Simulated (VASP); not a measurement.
# Si (Fd-3m) in VASP: a series of runs

The runs below take Si through single point, with r2SCAN.

Program: VASP 6.6.1. These are calculated values, not measurements. Logs are shortened: lines on timing, memory, paths and dates and some standing lists are left out, and cuts for length are marked.

### Step 1. The cell of the first run

The structure is cubic, space group Fd-3m (No. 227). Conventional cell: a = 5.444 Å, b = 5.444 Å, c = 5.444 Å, α = 90.00°, β = 90.00°, γ = 90.00°. Si (site symmetry -43m) has 4 Si at 2.36 Å within 3.1 Å.

### Step 2. Single point, r2SCAN

POSCAR

```
Si
1.0
    0.0000000000      2.7219898888      2.7219898888
    2.7219898888      0.0000000000      2.7219898888
    2.7219898888      2.7219898888      0.0000000000
Si
2
Direct
    0.0000000000      0.0000000000      0.0000000000
    0.2500000000      0.2500000000      0.2500000000
```

INCAR.step1

```
ALGO = Normal ; EDIFF = 1E-5
ENCUT = 550 ; GGA = PE
GGA_COMPAT = False ; ISMEAR = 0
LASPH = True ; LCHARG = False
LREAL = False ; LWAVE = True
NBANDS = 11 ; NELM = 120
PREC = Accurate ; SIGMA = 0.02
```

INCAR.step2

```
ALGO = Normal ; EDIFF = 1E-6
ENCUT = 550 ; GGA_COMPAT = False
ISIF = 2 ; ISMEAR = 0
ISTART = 1 ; LASPH = True
LCHARG = False ; LMIXTAU = True
LREAL = False ; LWAVE = False
METAGGA = R2SCAN ; NBANDS = 11
NELM = 120 ; PREC = Accurate
SIGMA = 0.02
```

KPOINTS

```
k-points
0
Gamma
  8 8 8
```

Potentials or basis: VASP PAW PBE potentials, release 64 (Si).

Command:

```
$ cat potpaw_PBE.64/Si/POTCAR > POTCAR
$ cp INCAR.step1 INCAR
$ mpirun -np 1 vasp_std > vasp.out
$ cp INCAR.step2 INCAR
$ mpirun -np 1 vasp_std > vasp.out
```

OUTCAR:

```text
EDIFF = 1E-6
   ENCUT = 550
   ISIF = 2
   ISMEAR = 0
   ISTART = 1
   LASPH = True
   LREAL = False
   METAGGA = R2SCAN
   NELM = 120
   PREC = Accurate

 ion  position               nearest neighbor table
   1  0.000  0.000  0.000-   2 2.36   2 2.36   2 2.36   2 2.36
   2  0.250  0.250  0.250-   1 2.36   1 2.36   1 2.36   1 2.36

  LATTYP: Found a face centered cubic cell.
 ALAT       =     5.4439797776

  Lattice vectors:

 A1 = (   0.0000000000,   2.7219898888,   2.7219898888)
 A2 = (   2.7219898888,   0.0000000000,   2.7219898888)
 A3 = (   2.7219898888,   2.7219898888,   0.0000000000)

Analysis of symmetry for initial positions (statically):
=====================================================================
 Subroutine PRICEL returns:
 Original cell was already a primitive cell.

 Routine SETGRP: Setting up the symmetry group for a
 face centered cubic supercell.

 Subroutine GETGRP returns: Found 48 space group operations
 (whereof 24 operations were pure point group operations)
 out of a pool of 48 trial point group operations.

The static configuration has the point symmetry T_d .
 The point group associated with its full space group is O_h .

Analysis of symmetry for dynamics (positions and initial velocities):
=====================================================================
 Subroutine PRICEL returns:
 Original cell was already a primitive cell.

 Routine SETGRP: Setting up the symmetry group for a
 face centered cubic supercell.

 Subroutine GETGRP returns: Found 48 space group operations
 (whereof 24 operations were pure point group operations)
 out of a pool of 48 trial point group operations.

The dynamic configuration has the point symmetry T_d .
 The point group associated with its full space group is O_h .

 Subroutine INISYM returns: Found 48 space group operations
 (whereof 24 operations are pure point group operations),
 and found     1 'primitive' translations

----------------------------------------------------------------------------------------

                                     Primitive cell

  volume of cell :      40.3357

  direct lattice vectors                    reciprocal lattice vectors
     0.000000000  2.721989889  2.721989889    -0.183689147  0.183689147  0.183689147
     2.721989889  0.000000000  2.721989889     0.183689147 -0.183689147  0.183689147
     2.721989889  2.721989889  0.000000000     0.183689147  0.183689147 -0.183689147

  length of vectors
     3.849475017  3.849475017  3.849475017     0.318158935  0.318158935  0.318158935

  position of ions in fractional coordinates (direct lattice)
     0.000000000  0.000000000  0.000000000
     0.250000000  0.250000000  0.250000000

  ion indices of the primitive-cell ions
   primitive index   ion index
                 1           1
                 2           2

----------------------------------------------------------------------------------------

 KPOINTS: k-points

Automatic generation of k-mesh.
 Grid dimensions read from file:
 generate k-points for:    8    8    8

 Generating k-lattice:

  Cartesian coordinates                     Fractional coordinates (reciprocal lattice)
    -0.022961143  0.022961143  0.022961143     0.125000000  0.000000000  0.000000000
     0.022961143 -0.022961143  0.022961143     0.000000000  0.125000000  0.000000000
     0.022961143  0.022961143 -0.022961143     0.000000000  0.000000000  0.125000000

  Length of vectors
     0.039769867  0.039769867  0.039769867

  Shift w.r.t. Gamma in fractional coordinates (k-lattice)
     0.000000000  0.000000000  0.000000000

 Subroutine IBZKPT returns following result:
 ===========================================

 Found     29 irreducible k-points:

 Following reciprocal coordinates:
            Coordinates               Weight
  0.000000  0.000000  0.000000      1.000000
  0.125000  0.000000  0.000000      8.000000
  0.250000  0.000000  0.000000      8.000000
  0.375000  0.000000  0.000000      8.000000
  0.500000  0.000000  0.000000      4.000000
  0.125000  0.125000  0.000000      6.000000
[... 16 lines left out ...]
  0.500000  0.250000  0.125000     48.000000
 -0.375000  0.250000  0.125000     24.000000
 [... further k-points ...]
   k-points           NKPTS =     29   k-points in BZ     NKDIM =     29   number of bands    NBANDS=     11
   number of dos      NEDOS =    301   number of ions     NIONS =      2
   total plane-waves  NPLWV =  27000
   dimension x,y,z NGX =    30 NGY =   30 NGZ =   30
   dimension x,y,z NGXF=    60 NGYF=   60 NGZF=   60
   ions per type =               2
   NGX,Y,Z   is equivalent  to a cutoff of  12.96, 12.96, 12.96 a.u.
   NGXF,Y,Z  is equivalent  to a cutoff of  25.91, 25.91, 25.91 a.u.
 SYSTEM =  unknown system
   PREC   = accura    normal or accurate (medium, high low for compatibility)
   ISTART =      1    job   : 0-new  1-cont  2-samecut
   ICHARG =      0    charge: 1-file 2-atom 10-const
   ISPIN  =      1    spin polarized calculation?
   LNONCOLLINEAR =      F non collinear calculations
   LSORBIT =      F    spin-orbit coupling
   LASPH  =      T    aspherical Exc in radial PAW
   ENCUT  =  550.0 eV  40.42 Ry    6.36 a.u.   7.36  7.36  7.36*2*pi/ulx,y,z
   NELM   =    120;   NELMIN=  2; NELMDL=  0     # of ELM steps
   EDIFF  = 0.1E-05   stopping-criterion for ELM
   LREAL  =      F    real-space projection
   EDIFFG = 0.1E-04   stopping-criterion for IOM
   NSW    =      0    number of steps for IOM
   IBRION =     -1    ionic relax: 0-MD 1-quasi-New 2-CG
   NFREE  =      0    steps in history (QN), initial steepest desc. (CG)
   ISIF   =      2    stress and relaxation
   ISYM   =      2    0-nonsym 1-usesym 2-fastsym
   POTIM  = 0.5000    time-step for ionic-motion
   TEBEG  =    0.0;   TEEND  =   0.0 temperature during run
   PSTRESS=    0.0 pullay stress
   NELECT =       8.0000    total number of electrons
   NUPDOWN=      -1.0000    fix difference up-down
   EMIN   =  10.00;   EMAX   =-10.00  energy-range for DOS
   EFERMI =   0.00;   METHOD = LEGACY
   ISMEAR =     0;   SIGMA  =   0.02  broadening in eV -4-tet -1-fermi 0-gaus
   EFERMI_NEDOS =   21; number of points for ismear=-14 and -15
   IALGO  =     38    algorithm
   IMIX   =      4    mixing-type and parameters
     AMIX     =   0.40;   BMIX     =  1.00
     AMIX_MAG =   1.60;   BMIX_MAG =  1.00
  volume/ion in A,a.u.               =      20.17       136.10
  Fermi-wavevector in a.u.,A,eV,Ry     =   0.954718  1.804155 12.401519  0.911486
  Thomas-Fermi vector in A             =   2.083490
   LORBIT       =      0    0 simple, 1 ext, 2 COOP (PROOUT), +10 PAW based schemes
   METAGGA = R2SCAN    functional components
   LHFCALC =     F    Hartree Fock is set to
   AEXX    =    0.0000 exact exchange contribution
   IVDW    =     0    specifies the selected vdW correction
   LEPSILON=     F    determine dielectric tensor
   LRPA    =     F    only Hartree local field effects (RPA)
 non-spin polarized calculation
 Gauss-broadening in eV      SIGMA  =   0.02
  energy-cutoff  :      550.00
  volume of cell :       40.34
 maximum number of plane-waves:      1243
 NGX is ok and might be reduce to    30

 number of electron       8.0000001 magnetization

 Free energy of the ion-electron system (eV)
  ---------------------------------------------------
  ext. energy  EPLUGINS =         0.00000000
  ---------------------------------------------------
  free energy    TOTEN  =       -17.54696484 eV

  energy without entropy =      -17.54696484  energy(sigma->0) =      -17.54696484

 E-fermi :   5.8213     XC(G=0):  -9.8252

 val. band max:        5.6645503396   @ k =   0.0000   0.0000   0.0000
 cond. band min:       6.4900276175   @ k =   0.3750   0.3750   0.0000
 fundamental gap:      0.8254772779
 Fermi energy:         5.8212965267

 k-point     1 :       0.0000    0.0000    0.0000
  band No.  band energies     occupation
      1      -6.8096      2.00000
      2       5.6645      2.00000
      3       5.6645      2.00000
      4       5.6646      2.00000
      5       8.4194      0.00000
      6       8.4194      0.00000
      7       8.4194      0.00000
      8       9.5636      0.00000
      9      13.7871      0.00000
     10      13.7871      0.00000
     11      14.3331      0.00000

 k-point     2 :       0.1250    0.0000    0.0000
  band No.  band energies     occupation
      1      -6.5960      2.00000
      2       4.0314      2.00000
      3       5.3616      2.00000
      4       5.3616      2.00000
      5       8.4472      0.00000
      6       8.8659      0.00000
      7       8.8660      0.00000
      8      10.8766      0.00000
      9      13.3116      0.00000
     10      13.3116      0.00000
     11      15.1210      0.00000

 k-point     3 :       0.2500    0.0000    0.0000
  band No.  band energies     occupation
      1      -5.9732      2.00000
      2       1.6080      2.00000
      3       4.8646      2.00000
      4       4.8646      2.00000
      5       8.0080      0.00000
      6       9.4175      0.00000
      7       9.4175      0.00000
      8      13.1590      0.00000
      9      13.2890      0.00000
     10      13.2890      0.00000
     11      15.3429      0.00000

 k-point     4 :       0.3750    0.0000    0.0000
  band No.  band energies     occupation
      1      -5.0398      2.00000
      2      -0.5017      2.00000
      3       4.5174      2.00000
      4       4.5174      2.00000
      5       7.6495      0.00000
      6       9.3688      0.00000
      7       9.3688      0.00000
      8      14.1470      0.00000
      9      14.7558      0.00000
     10      14.7558      0.00000
     11      16.0714      0.00000

 k-point     5 :       0.5000    0.0000    0.0000
  band No.  band energies     occupation
      1      -4.3759      2.00000
      2      -1.5677      2.00000
      3       4.3983      2.00000
      4       4.3983      2.00000
      5       7.5217      0.00000
      6       9.2554      0.00000
      7       9.2554      0.00000
      8      13.9912      0.00000
      9      16.8075      0.00000
     10      16.8075      0.00000
     11      17.7354      0.00000
[... 211 lines left out ...]
 k-point    21 :       0.5000    0.5000    0.0000
  band No.  band energies     occupation
      1      -2.4688      2.00000
      2      -2.4688      2.00000
      3       2.6727      2.00000
      4       2.6727      2.00000
      5       6.5988      0.00000
      6       6.5988      0.00000
      7      16.4803      0.00000
      8      16.4803      0.00000
      9      17.2600      0.00000
     10      17.2600      0.00000
     11      18.8666      0.00000

 k-point    22 :       0.3750    0.2500    0.1250
  band No.  band energies     occupation
      1      -5.4189      2.00000
      2       1.2310      2.00000
      3       2.8535      2.00000
      4       4.1746      2.00000
      5       8.3545      0.00000
      6       9.9274      0.00000
      7      10.1810      0.00000
      8      11.5377      0.00000
      9      13.9638      0.00000
     10      16.5777      0.00000
     11      17.5039      0.00000

 k-point    23 :       0.5000    0.2500    0.1250
  band No.  band energies     occupation
      1      -4.4905      2.00000
      2      -0.3948      2.00000
      3       2.2284      2.00000
      4       3.6516      2.00000
      5       8.8222      0.00000
      6       9.5293      0.00000
      7      11.0726      0.00000
      8      12.0026      0.00000
      9      15.2577      0.00000
     10      16.0317      0.00000
     11      18.3983      0.00000

 k-point    24 :      -0.3750    0.2500    0.1250
  band No.  band energies     occupation
      1      -3.8104      2.00000
      2      -1.3818      2.00000
      3       2.0971      2.00000
      4       3.4110      2.00000
      5       9.0419      0.00000
      6       9.0765      0.00000
      7      11.9829      0.00000
      8      13.2548      0.00000
      9      13.5738      0.00000
     10      16.8948      0.00000
     11      18.0927      0.00000

 [... further k-points ...]

------------------------ aborting loop because EDIFF is reached ----------------------------------------

  FORCE on cell =-STRESS in cart. coord.  units (eV):
  Direction    XX          YY          ZZ          XY          YZ          ZX
  --------------------------------------------------------------------------------------
  -------------------------------------------------------------------------------------
  Total       -0.0546593     -0.0546593     -0.0546593      0.0000000      0.0000000      0.0000000
  in kB       -2.1711255     -2.1711255     -2.1711255      0.0000000      0.0000000      0.0000000
  external PRESSURE =      -2.1711255 kB  Pullay stress =       0.0000000 kB

 VOLUME and BASIS-vectors are now :
 -----------------------------------------------------------------------------
  energy-cutoff  :      550.00
  volume of cell :       40.34
      direct lattice vectors                 reciprocal lattice vectors
     0.000000000  2.721989889  2.721989889    -0.183689147  0.183689147  0.183689147
     2.721989889  0.000000000  2.721989889     0.183689147 -0.183689147  0.183689147
     2.721989889  2.721989889  0.000000000     0.183689147  0.183689147 -0.183689147

 POSITION                                       TOTAL-FORCE (eV/Angst)
 -----------------------------------------------------------------------------------
      0.00000      0.00000      0.00000        -0.000000     -0.000000     -0.000000
      1.36099      1.36099      1.36099         0.000000      0.000000      0.000000
 -----------------------------------------------------------------------------------
    total drift:                               -0.000000     -0.000000     -0.000000

  FREE ENERGIE OF THE ION-ELECTRON SYSTEM (eV)
  ---------------------------------------------------
  free  energy   TOTEN  =       -17.5469648424 eV

  energy  without entropy=      -17.5469648424  energy(sigma->0) =      -17.54696484
```

Wall time 61 s (1 thread of Intel Xeon 8481C, shared host); peak memory 0.16 GiB.

What came out:

| Item | Value |
| --- | --- |
| Free energy | -17.5470 eV |
| Pressure | -0.2 GPa |
| Band gap on the k mesh | 0.83 eV (least direct gap 2.75 eV) |

Caveat: the PAW data sets were made with another functional, which shifts forces and pressure a little. A k mesh can miss the band edges.

### Step 3. Single point, r2SCAN

POSCAR is that of step 2.

INCAR.step1

```
SYSTEM = Si
ALGO = Normal ; EDIFF = 1E-5
ENCUT = 550 ; GGA = PE
GGA_COMPAT = .False. ; ISMEAR = 0
LASPH = .True. ; LCHARG = .False.
LREAL = .False. ; LWAVE = .True.
NBANDS = 11 ; NELM = 120
PREC = Accurate ; SIGMA = 0.02
```

INCAR.step2

```
SYSTEM = Si
ALGO = Normal ; EDIFF = 1E-6
ENCUT = 550 ; GGA_COMPAT = .False.
ISIF = 2 ; ISMEAR = 0
ISTART = 1 ; LASPH = .True.
LCHARG = .False. ; LMIXTAU = .True.
LREAL = .False. ; LWAVE = .False.
METAGGA = R2SCAN ; NBANDS = 11
NELM = 120 ; PREC = Accurate
SIGMA = 0.02
```

KPOINTS

```
k-points
0
Gamma
  10 10 10
  0 0 0
```

Potentials or basis: VASP PAW PBE potentials, release 64 (Si).

Command:

```
$ cat potpaw_PBE.64/Si/POTCAR > POTCAR
$ cp INCAR.step1 INCAR
$ mpirun -np 1 vasp_std > vasp.out
$ cp INCAR.step2 INCAR
$ mpirun -np 1 vasp_std > vasp.out
```

OUTCAR:

```text
SYSTEM = Si
   EDIFF = 1E-6
   ENCUT = 550
   ISIF = 2
   ISMEAR = 0
   ISTART = 1
   LASPH = .True.
   LREAL = .False.
   METAGGA = R2SCAN
   NELM = 120
   PREC = Accurate

 ion  position               nearest neighbor table
   1  0.000  0.000  0.000-   2 2.36   2 2.36   2 2.36   2 2.36
   2  0.250  0.250  0.250-   1 2.36   1 2.36   1 2.36   1 2.36

  LATTYP: Found a face centered cubic cell.
 ALAT       =     5.4439797776

  Lattice vectors:

 A1 = (   0.0000000000,   2.7219898888,   2.7219898888)
 A2 = (   2.7219898888,   0.0000000000,   2.7219898888)
 A3 = (   2.7219898888,   2.7219898888,   0.0000000000)

Analysis of symmetry for initial positions (statically):
=====================================================================
 Subroutine PRICEL returns:
 Original cell was already a primitive cell.

 Routine SETGRP: Setting up the symmetry group for a
 face centered cubic supercell.

 Subroutine GETGRP returns: Found 48 space group operations
 (whereof 24 operations were pure point group operations)
 out of a pool of 48 trial point group operations.

[... 174 lines left out ...]
      1      -6.8106      2.00000
      2       5.6635      2.00000
      3       5.6635      2.00000
      4       5.6635      2.00000
      5       8.4186      0.00000
      6       8.4186      0.00000
      7       8.4186      0.00000
      8       9.5624      0.00000
      9      13.7867      0.00000
     10      13.7867      0.00000
     11      14.3331      0.00000
[... 309 lines left out ...]
 k-point    24 :       0.4000    0.3000    0.0000
  band No.  band energies     occupation
      1      -4.5478      2.00000
      2       0.0450      2.00000
      3       2.6911      2.00000
      4       3.1107      2.00000
      5       6.9317      0.00000
      6       8.1869      0.00000
      7      13.0992      0.00000
      8      13.1896      0.00000
      9      16.7083      0.00000
     10      17.2003      0.00000
     11      18.5908      0.00000

 [... further k-points ...]

------------------------ aborting loop because EDIFF is reached ----------------------------------------

  FORCE on cell =-STRESS in cart. coord.  units (eV):
  Direction    XX          YY          ZZ          XY          YZ          ZX
  --------------------------------------------------------------------------------------
  -------------------------------------------------------------------------------------
  Total       -0.0563559     -0.0563559     -0.0563559     -0.0000000      0.0000000     -0.0000000
  in kB       -2.2385173     -2.2385173     -2.2385173     -0.0000000      0.0000000     -0.0000000
  external PRESSURE =      -2.2385173 kB  Pullay stress =       0.0000000 kB

 VOLUME and BASIS-vectors are now :
 -----------------------------------------------------------------------------
  energy-cutoff  :      550.00
  volume of cell :       40.34
      direct lattice vectors                 reciprocal lattice vectors
     0.000000000  2.721989889  2.721989889    -0.183689147  0.183689147  0.183689147
     2.721989889  0.000000000  2.721989889     0.183689147 -0.183689147  0.183689147
     2.721989889  2.721989889  0.000000000     0.183689147  0.183689147 -0.183689147

 POSITION                                       TOTAL-FORCE (eV/Angst)
 -----------------------------------------------------------------------------------
      0.00000      0.00000      0.00000        -0.000000     -0.000000     -0.000000
      1.36099      1.36099      1.36099         0.000000      0.000000      0.000000
 -----------------------------------------------------------------------------------
    total drift:                               -0.000000     -0.000000     -0.000000

  FREE ENERGIE OF THE ION-ELECTRON SYSTEM (eV)
  ---------------------------------------------------
  free  energy   TOTEN  =       -17.5496603415 eV

  energy  without entropy=      -17.5496603415  energy(sigma->0) =      -17.54966034
```

OUTCAR.step1:

```text
SYSTEM = Si
   EDIFF = 1E-5
   ENCUT = 550
   GGA = PE
   ISMEAR = 0
   LASPH = .True.
   LREAL = .False.
[... 559 lines left out ...]
      0.00000      0.00000      0.00000         0.000000      0.000000      0.000000
      1.36099      1.36099      1.36099        -0.000000     -0.000000     -0.000000
 -----------------------------------------------------------------------------------
    total drift:                               -0.000000     -0.000000     -0.000000

  FREE ENERGIE OF THE ION-ELECTRON SYSTEM (eV)
  ---------------------------------------------------
  free  energy   TOTEN  =       -10.8471026932 eV

  energy  without entropy=      -10.8471026932  energy(sigma->0) =      -10.84710269
```

Wall time 60 s (1 thread of Intel Xeon 8481C, shared host); peak memory 0.17 GiB.

Results:

* Free energy: -17.5497 eV
* Pressure: -0.2 GPa
* Band gap on the k mesh: 0.79 eV (least direct gap 2.76 eV)

Caveat: the PAW data sets were made with another functional, which shifts forces and pressure a little.
